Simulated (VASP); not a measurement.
A run of VASP 6.6.1:

The input INCAR:

```
SYSTEM = Se
PREC = Accurate ; ENCUT = 520
EDIFF = 1E-6 ; ISMEAR = 0
SIGMA = 0.03 ; LREAL = .FALSE.
LASPH = .TRUE. ; NELM = 100
ALGO = Normal ; ISIF = 2
LWAVE = .FALSE. ; LCHARG = .TRUE.
GGA = PS ; IVDW = 12
LELF = .TRUE. ; LVHAR = .TRUE.
NBANDS = 16
```

Contents of KPOINTS:

```
regular mesh
0
G
  12 12 8
  0 0 0
```

The input POSCAR:

```
Se
1.0
    3.7790133807      0.0000000000      0.0000000000
   -1.8895066903      3.2727215889      0.0000000000
    0.0000000000      0.0000000000      4.9988442939
Se
3
Direct
    0.2610773134      0.0000000000      0.3333333333
    0.0000000000      0.2610773134      0.6666666667
    0.7389226866      0.7389226866      0.0000000000
```

Potentials or basis: VASP PAW PBE potentials, release 64 (Se).

The run is started by

```bash
$ cat potpaw_PBE.64/Se/POTCAR > POTCAR
$ mpirun -np 1 vasp_std > vasp.out
```

Hardware: 1 thread of AMD EPYC 9R45 96-Core Processor (Zen 5) (shared host).

**Question.** Estimate the wall time of this run.

**Answer.** Wall time 48 s on 1 thread of AMD EPYC 9R45 96-Core Processor (Zen 5) (shared host), peak memory 0.23 GiB. Counts: scf iterations 11, k points 131.
